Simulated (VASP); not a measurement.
# YN (Fm-3m) in VASP: notebook, part 2 of 2

VASP 6.6.1. The steps go on from the part before.

### 4 Single point, BLYP

Contents of INCAR:

```
AGGAC    = 1.0          
AGGAX    = 1.0          
ALDAC    = 0.0          
ALDAX    = 1.0          
ALGO     = Normal         # electronic algorithm
EDIFF    = 1E-6           # SCF threshold, eV
ENCUT    = 600            # plane-wave cutoff, eV
GGA      = B5             # functional
GGA_COMPAT= False        
ISIF     = 2              # what is computed and relaxed
ISMEAR   = -1             # smearing method
LASPH    = True           # aspherical terms in the spheres
LCHARG   = False          # write CHGCAR
LREAL    = False          # projectors in reciprocal space
LWAVE    = False          # write WAVECAR
NBANDS   = 15             # bands
NELM     = 120            # most SCF steps
PREC     = Accurate       # precision mode
SIGMA    = 0.05           # smearing width, eV
```

Contents of KPOINTS:

```
k-points
0
Gamma
  5 5 5
```

Contents of POSCAR:

```
YN
1.0
    0.0000000000      2.4385000000      2.4385000000
    2.4385000000      0.0000000000      2.4385000000
    2.4385000000      2.4385000000      0.0000000000
Y N
1 1
Direct
    0.0000000000      0.0000000000      0.0000000000
    0.5000000000      0.5000000000      0.5000000000
```

Potentials or basis: VASP PAW PBE potentials, release 64 (Y_sv, N).

Started as:

```bash
> cat potpaw_PBE.64/Y_sv/POTCAR potpaw_PBE.64/N/POTCAR > POTCAR
> mpirun -np 1 vasp_std > vasp.out
```

OUTCAR:

```text
EDIFF = 1E-6
   ENCUT = 600
   GGA = B5
   ISIF = 2
   ISMEAR = -1
   LASPH = True
   LREAL = False
   NELM = 120
   PREC = Accurate

 ion  position               nearest neighbor table
   1  0.000  0.000  0.000-   2 2.44   2 2.44   2 2.44   2 2.44   2 2.44   2 2.44
   2  0.500  0.500  0.500-   1 2.44   1 2.44   1 2.44   1 2.44   1 2.44   1 2.44

  LATTYP: Found a face centered cubic cell.
 ALAT       =     4.8770000000

  Lattice vectors:

 A1 = (   0.0000000000,   2.4385000000,   2.4385000000)
 A2 = (   2.4385000000,   0.0000000000,   2.4385000000)
 A3 = (   2.4385000000,   2.4385000000,   0.0000000000)

Analysis of symmetry for initial positions (statically):
=====================================================================
 Subroutine PRICEL returns:
 Original cell was already a primitive cell.

 Routine SETGRP: Setting up the symmetry group for a
 face centered cubic supercell.

 Subroutine GETGRP returns: Found 48 space group operations
 (whereof 48 operations were pure point group operations)
 out of a pool of 48 trial point group operations.

The static configuration has the point symmetry O_h .

Analysis of symmetry for dynamics (positions and initial velocities):
=====================================================================
 Subroutine PRICEL returns:
 Original cell was already a primitive cell.

 Routine SETGRP: Setting up the symmetry group for a
 face centered cubic supercell.

 Subroutine GETGRP returns: Found 48 space group operations
 (whereof 48 operations were pure point group operations)
 out of a pool of 48 trial point group operations.

The dynamic configuration has the point symmetry O_h .

 Subroutine INISYM returns: Found 48 space group operations
 (whereof 48 operations are pure point group operations),
 and found     1 'primitive' translations

[... 105 lines left out ...]
   LHFCALC =     F    Hartree Fock is set to
   AEXX    =    0.0000 exact exchange contribution
   IVDW    =     0    specifies the selected vdW correction
   LEPSILON=     F    determine dielectric tensor
   LRPA    =     F    only Hartree local field effects (RPA)
 non-spin polarized calculation
  energy-cutoff  :      600.00
  volume of cell :       29.00
 maximum number of plane-waves:       978
   NGX = 13   NGY = 13   NGZ = 13

 number of electron      16.0000002 magnetization

 Free energy of the ion-electron system (eV)
  ---------------------------------------------------
  ext. energy  EPLUGINS =         0.00000000
  ---------------------------------------------------
  free energy    TOTEN  =       -17.04400986 eV

  energy without entropy =      -17.04367568  energy(sigma->0) =      -17.04384277

 E-fermi :   4.9057     XC(G=0): -10.6680

 val. band max:        4.6854241123   @ k =   0.0000   0.0000   0.0000
 cond. band min:       5.1609131355   @ k =   0.4000   0.4000   0.0000
 fundamental gap:      0.4754890232
 Fermi energy:         4.9057256836

 k-point     1 :       0.0000    0.0000    0.0000
  band No.  band energies     occupation
      1     -36.2168      2.00000
      2     -15.9150      2.00000
      3     -15.9150      2.00000
      4     -15.9150      2.00000
      5      -8.1522      2.00000
      6       4.6854      1.97589
      7       4.6854      1.97589
      8       4.6854      1.97589
      9       7.8039      0.00000
     10       7.8039      0.00000
     11       7.8039      0.00000
     12       9.2017      0.00000
     13       9.7667      0.00000
     14       9.7667      0.00000
[... 149 lines left out ...]
      2     -16.6652      2.00000
      3     -16.3876      2.00000
      4     -16.1976      2.00000
      5      -7.1693      2.00000
      6       2.2866      2.00000
      7       3.0294      2.00000
      8       3.2978      2.00000
      9       7.8796      0.00000
     10       9.9676      0.00000
     11      11.9438      0.00000
     12      12.0171      0.00000
     13      13.7473      0.00000
     14      16.5070      0.00000
     15      17.4963      0.00000

------------------------ aborting loop because EDIFF is reached ----------------------------------------

  FORCE on cell =-STRESS in cart. coord.  units (eV):
  Direction    XX          YY          ZZ          XY          YZ          ZX
  --------------------------------------------------------------------------------------
  -------------------------------------------------------------------------------------
  Total        1.4776975      1.4776975      1.4776975      0.0000000      0.0000000     -0.0000000
  in kB       81.6390325     81.6390325     81.6390325      0.0000000      0.0000000     -0.0000000
  external PRESSURE =      81.6390325 kB  Pullay stress =       0.0000000 kB

 VOLUME and BASIS-vectors are now :
 -----------------------------------------------------------------------------
  energy-cutoff  :      600.00
  volume of cell :       29.00
      direct lattice vectors                 reciprocal lattice vectors
     0.000000000  2.438500000  2.438500000    -0.205044084  0.205044084  0.205044084
     2.438500000  0.000000000  2.438500000     0.205044084 -0.205044084  0.205044084
     2.438500000  2.438500000  0.000000000     0.205044084  0.205044084 -0.205044084

 POSITION                                       TOTAL-FORCE (eV/Angst)
 -----------------------------------------------------------------------------------
      0.00000      0.00000      0.00000        -0.000000     -0.000000      0.000000
      2.43850      2.43850      2.43850         0.000000      0.000000     -0.000000
 -----------------------------------------------------------------------------------
    total drift:                                0.000000      0.000000      0.000000

  FREE ENERGIE OF THE ION-ELECTRON SYSTEM (eV)
  ---------------------------------------------------
  free  energy   TOTEN  =       -17.0440098622 eV

  energy  without entropy=      -17.0436756820  energy(sigma->0) =      -17.04384277
```

stdout:

```text
POSCAR found type information on POSCAR Y N
 POSCAR found :  2 types and       2 ions
 scaLAPACK will be used
 -----------------------------------------------------------------------------
|                                                                             |
|                                                                             |
|     You enforced a specific xc type in the INCAR file but a different       |
|     I HOPE YOU KNOW WHAT YOU ARE DOING!                                     |
|                                                                             |
 -----------------------------------------------------------------------------

 LDA part: xc-table for (Slater(with rela. corr.)+VWN5), standard interpolation
 POSCAR, INCAR and KPOINTS ok, starting setup
 FFT: planning ... GRIDC
 FFT: planning ... GRID_SOFT
 FFT: planning ... GRID
 WAVECAR not read
 entering main loop
```

Run time: 43 s. Hardware: 1 thread of Intel Xeon 8259CL, shared host; peak memory 0.17 GiB.

Results:

| Quantity | Value |
| --- | --- |
| Free energy | -17.0440 eV |
| Pressure | 8.2 GPa |
| Band gap on the k mesh | 0.48 eV, indirect (least direct gap 0.90 eV) |

Caveat: the k points lie up to 0.45 Å⁻¹ apart; the PAW data sets were made with another functional, which shifts forces and pressure a little.

### 5 Single point, PBE

Contents of INCAR:

```
SYSTEM = YN
PREC = Accurate
ENCUT = 600
EDIFF = 1E-6
ISMEAR = 0
SIGMA = 0.01
LREAL = .False.
LASPH = .True.
NELM = 120
ALGO = Normal
ISIF = 2
LWAVE = .False.
LCHARG = .False.
GGA = PE
NBANDS = 15
GGA_COMPAT = .False.
```

Contents of KPOINTS:

```
Automatic mesh
0
Gamma
  9 9 9
  0 0 0
```

POSCAR is that of step 4.

Potentials or basis: VASP PAW PBE potentials, release 64 (Y_sv, N).

Started as:

```bash
> cat potpaw_PBE.64/Y_sv/POTCAR potpaw_PBE.64/N/POTCAR > POTCAR
> mpirun -np 1 vasp_std > vasp.out
```

OUTCAR:

```text
SYSTEM = YN
   PREC = Accurate
   ENCUT = 600
   EDIFF = 1E-6
   ISMEAR = 0
   LREAL = .False.
   LASPH = .True.
   NELM = 120
   ISIF = 2
   GGA = PE

 ion  position               nearest neighbor table
   1  0.000  0.000  0.000-   2 2.44   2 2.44   2 2.44   2 2.44   2 2.44   2 2.44
   2  0.500  0.500  0.500-   1 2.44   1 2.44   1 2.44   1 2.44   1 2.44   1 2.44

  LATTYP: Found a face centered cubic cell.
 ALAT       =     4.8770000000

  Lattice vectors:

 A1 = (   0.0000000000,   2.4385000000,   2.4385000000)
 A2 = (   2.4385000000,   0.0000000000,   2.4385000000)
 A3 = (   2.4385000000,   2.4385000000,   0.0000000000)

Analysis of symmetry for initial positions (statically):
=====================================================================
 Subroutine PRICEL returns:
 Original cell was already a primitive cell.

 Routine SETGRP: Setting up the symmetry group for a
 face centered cubic supercell.

 Subroutine GETGRP returns: Found 48 space group operations
 (whereof 48 operations were pure point group operations)
 out of a pool of 48 trial point group operations.

The static configuration has the point symmetry O_h .

Analysis of symmetry for dynamics (positions and initial velocities):
=====================================================================
 Subroutine PRICEL returns:
 Original cell was already a primitive cell.

 Routine SETGRP: Setting up the symmetry group for a
 face centered cubic supercell.

 Subroutine GETGRP returns: Found 48 space group operations
 (whereof 48 operations were pure point group operations)
 out of a pool of 48 trial point group operations.

The dynamic configuration has the point symmetry O_h .

 Subroutine INISYM returns: Found 48 space group operations
 (whereof 48 operations are pure point group operations),
 and found     1 'primitive' translations

----------------------------------------------------------------------------------------

                                     Primitive cell

  volume of cell :      29.0000

  direct lattice vectors                    reciprocal lattice vectors
     0.000000000  2.438500000  2.438500000    -0.205044084  0.205044084  0.205044084
     2.438500000  0.000000000  2.438500000     0.205044084 -0.205044084  0.205044084
     2.438500000  2.438500000  0.000000000     0.205044084  0.205044084 -0.205044084

  length of vectors
     3.448559772  3.448559772  3.448559772     0.355146772  0.355146772  0.355146772

  position of ions in fractional coordinates (direct lattice)
     0.000000000  0.000000000  0.000000000
     0.500000000  0.500000000  0.500000000

  ion indices of the primitive-cell ions
   primitive index   ion index
                 1           1
                 2           2

----------------------------------------------------------------------------------------

 KPOINTS: Automatic mesh

Automatic generation of k-mesh.
 Grid dimensions read from file:
 generate k-points for:    9    9    9

 Generating k-lattice:

  Cartesian coordinates                     Fractional coordinates (reciprocal lattice)
    -0.022782676  0.022782676  0.022782676     0.111111111  0.000000000  0.000000000
     0.022782676 -0.022782676  0.022782676     0.000000000  0.111111111  0.000000000
     0.022782676  0.022782676 -0.022782676     0.000000000  0.000000000  0.111111111

  Length of vectors
     0.039460752  0.039460752  0.039460752

  Shift w.r.t. Gamma in fractional coordinates (k-lattice)
     0.000000000  0.000000000  0.000000000

 Subroutine IBZKPT returns following result:
[... 37 lines left out ...]
   NGX,Y,Z   is equivalent  to a cutoff of  13.50, 13.50, 13.50 a.u.
   NGXF,Y,Z  is equivalent  to a cutoff of  27.00, 27.00, 27.00 a.u.
 SYSTEM =  YN
   PREC   = accura    normal or accurate (medium, high low for compatibility)
   ISTART =      0    job   : 0-new  1-cont  2-samecut
   ICHARG =      2    charge: 1-file 2-atom 10-const
   ISPIN  =      1    spin polarized calculation?
   LNONCOLLINEAR =      F non collinear calculations
   LSORBIT =      F    spin-orbit coupling
   LASPH  =      T    aspherical Exc in radial PAW
   ENCUT  =  600.0 eV  44.10 Ry    6.64 a.u.   6.89  6.89  6.89*2*pi/ulx,y,z
   NELM   =    120;   NELMIN=  2; NELMDL= -5     # of ELM steps
   EDIFF  = 0.1E-05   stopping-criterion for ELM
   LREAL  =      F    real-space projection
   EDIFFG = 0.1E-04   stopping-criterion for IOM
   NSW    =      0    number of steps for IOM
   IBRION =     -1    ionic relax: 0-MD 1-quasi-New 2-CG
   NFREE  =      0    steps in history (QN), initial steepest desc. (CG)
   ISIF   =      2    stress and relaxation
   ISYM   =      2    0-nonsym 1-usesym 2-fastsym
   POTIM  = 0.5000    time-step for ionic-motion
   TEBEG  =    0.0;   TEEND  =   0.0 temperature during run
   PSTRESS=    0.0 pullay stress
   NELECT =      16.0000    total number of electrons
   NUPDOWN=      -1.0000    fix difference up-down
   EMIN   =  10.00;   EMAX   =-10.00  energy-range for DOS
   EFERMI =   0.00;   METHOD = LEGACY
   ISMEAR =     0;   SIGMA  =   0.01  broadening in eV -4-tet -1-fermi 0-gaus
   EFERMI_NEDOS =   21; number of points for ismear=-14 and -15
   IALGO  =     38    algorithm
   IMIX   =      4    mixing-type and parameters
     AMIX     =   0.40;   BMIX     =  1.00
     AMIX_MAG =   1.60;   BMIX_MAG =  1.00
  volume/ion in A,a.u.               =      14.50        97.85
  Fermi-wavevector in a.u.,A,eV,Ry     =   1.342710  2.537353 24.529520  1.802869
  Thomas-Fermi vector in A             =   2.470842
   LORBIT       =      0    0 simple, 1 ext, 2 COOP (PROOUT), +10 PAW based schemes
   GGA     = PE    functional components
   LHFCALC =     F    Hartree Fock is set to
   AEXX    =    0.0000 exact exchange contribution
   IVDW    =     0    specifies the selected vdW correction
   LEPSILON=     F    determine dielectric tensor
   LRPA    =     F    only Hartree local field effects (RPA)
 non-spin polarized calculation
 Gauss-broadening in eV      SIGMA  =   0.01
  energy-cutoff  :      600.00
  volume of cell :       29.00
 maximum number of plane-waves:       981
   NGX = 13   NGY = 13   NGZ = 13

 number of electron      16.0000002 magnetization

 Free energy of the ion-electron system (eV)
  ---------------------------------------------------
  ext. energy  EPLUGINS =         0.00000000
  ---------------------------------------------------
  free energy    TOTEN  =       -18.22537160 eV

  energy without entropy =      -18.22537160  energy(sigma->0) =      -18.22537160

 E-fermi :   4.3201     XC(G=0): -11.2819

 val. band max:        4.1987593887   @ k =   0.0000   0.0000   0.0000
 cond. band min:       4.4338238027   @ k =   0.4444   0.4444   0.0000
 fundamental gap:      0.2350644140
 Fermi energy:         4.3201269497

 k-point     1 :       0.0000    0.0000    0.0000
  band No.  band energies     occupation
      1     -36.6028      2.00000
      2     -16.2397      2.00000
      3     -16.2397      2.00000
      4     -16.2397      2.00000
      5      -8.7350      2.00000
      6       4.1988      2.00000
      7       4.1988      2.00000
      8       4.1988      2.00000
      9       7.3496      0.00000
     10       7.3496      0.00000
     11       7.3496      0.00000
     12       8.4186      0.00000
     13       9.3469      0.00000
     14       9.3469      0.00000
[... 401 lines left out ...]
      2     -17.0917      2.00000
      3     -16.5629      2.00000
      4     -16.5629      2.00000
      5      -8.2571      2.00000
      6       2.5521      2.00000
      7       3.7980      2.00000
      8       3.7980      2.00000
      9       4.4338      0.00000
     10      11.0272      0.00000
     11      11.3807      0.00000
     12      12.0816      0.00000
     13      12.0816      0.00000
     14      14.4746      0.00000
     15      16.1231      0.00000

 [... further k-points ...]

------------------------ aborting loop because EDIFF is reached ----------------------------------------

  FORCE on cell =-STRESS in cart. coord.  units (eV):
  Direction    XX          YY          ZZ          XY          YZ          ZX
  --------------------------------------------------------------------------------------
  -------------------------------------------------------------------------------------
  Total        0.4895024      0.4895024      0.4895024      0.0000000      0.0000000      0.0000000
  in kB       27.0437652     27.0437652     27.0437652      0.0000000      0.0000000      0.0000000
  external PRESSURE =      27.0437652 kB  Pullay stress =       0.0000000 kB

 VOLUME and BASIS-vectors are now :
 -----------------------------------------------------------------------------
  energy-cutoff  :      600.00
  volume of cell :       29.00
      direct lattice vectors                 reciprocal lattice vectors
     0.000000000  2.438500000  2.438500000    -0.205044084  0.205044084  0.205044084
     2.438500000  0.000000000  2.438500000     0.205044084 -0.205044084  0.205044084
     2.438500000  2.438500000  0.000000000     0.205044084  0.205044084 -0.205044084

 POSITION                                       TOTAL-FORCE (eV/Angst)
 -----------------------------------------------------------------------------------
      0.00000      0.00000      0.00000         0.000000      0.000000     -0.000000
      2.43850      2.43850      2.43850         0.000000      0.000000      0.000000
 -----------------------------------------------------------------------------------
    total drift:                                0.000000      0.000000      0.000000

  FREE ENERGIE OF THE ION-ELECTRON SYSTEM (eV)
  ---------------------------------------------------
  free  energy   TOTEN  =       -18.2253715982 eV

  energy  without entropy=      -18.2253715982  energy(sigma->0) =      -18.22537160
```

OSZICAR:

```text
N       E                     dE             d eps       ncg     rms          rms(c)
DAV:   1     0.610009986677E+02    0.61001E+02   -0.93075E+03  1050   0.122E+03
DAV:   2    -0.183823990074E+02   -0.79383E+02   -0.72163E+02  1421   0.254E+02
DAV:   3    -0.218445054191E+02   -0.34621E+01   -0.34371E+01  1331   0.465E+01
DAV:   4    -0.219193424665E+02   -0.74837E-01   -0.74789E-01  1212   0.626E+00
DAV:   5    -0.219206008297E+02   -0.12584E-02   -0.12584E-02  1338   0.709E-01    0.314E+01
DAV:   6    -0.184783355695E+02    0.34423E+01   -0.88004E+00  1197   0.255E+01    0.332E+01
DAV:   7    -0.182525161394E+02    0.22582E+00   -0.57606E-01  1310   0.671E+00    0.241E+01
DAV:   8    -0.182514243857E+02    0.10918E-02   -0.26228E-01  1582   0.464E+00    0.108E+01
DAV:   9    -0.182247483027E+02    0.26676E-01   -0.41368E-02  1424   0.207E+00    0.181E+00
DAV:  10    -0.182253435511E+02   -0.59525E-03   -0.42032E-03  1162   0.579E-01    0.425E-01
DAV:  11    -0.182253780254E+02   -0.34474E-04   -0.20129E-04  1376   0.131E-01    0.280E-01
DAV:  12    -0.182253709629E+02    0.70626E-05   -0.16928E-05  1340   0.389E-02    0.708E-02
DAV:  13    -0.182253715982E+02   -0.63537E-06   -0.17006E-06  1070   0.130E-02
   1 F= -.18225372E+02 E0= -.18225372E+02  d E =-.335515E-60
```

It took 9.9 s on 1 thread of Intel Xeon 6975P-C (Granite Rapids), shared host; peak memory 0.18 GiB.

Results:

* Free energy: -18.2254 eV
* Pressure: 2.7 GPa
* Band gap on the k mesh: 0.23 eV, indirect (least direct gap 0.64 eV)

Levels at points of the mesh, in eV from the valence-band top:
| k point | band 4 | band 5 | band 6 | band 7 | band 8 | band 9 | band 10 | band 11 | band 12 | band 13 |
| --- | --- | --- | --- | --- | --- | --- | --- | --- | --- | --- |
| (0.00, 0.00, 0.00) | -20.44 | -12.93 | 0.00 | 0.00 | 0.00 | 3.15 | 3.15 | 3.15 | 4.22 | 5.15 |

A k mesh can miss the band edges.

### 6 The runs side by side

```csv
level,k mesh,smearing,gap on the mesh (eV),pressure (GPa)
PBEsol,7 × 7 × 7,fermi-dirac 0.05 eV,0.19,-2.2
PBE,5 × 5 × 5,fermi-dirac 0.05 eV,0.34,3.0
BLYP,5 × 5 × 5,fermi-dirac 0.05 eV,0.48,8.2
PBE,9 × 9 × 9,gaussian 0.01 eV,0.23,2.7
```

Alike in all rows: task single point; potentials or basis VASP PAW PBE potentials, release 64 (Y_sv, N); no spin polarisation; cell as given; cutoff (eV) 600.

Caveats: some runs use coarse meshes; the PAW data sets were made with another functional, which shifts forces and pressure a little (some runs).

Total energies depend on the potentials used, so only differences within one code and one set of settings carry meaning.
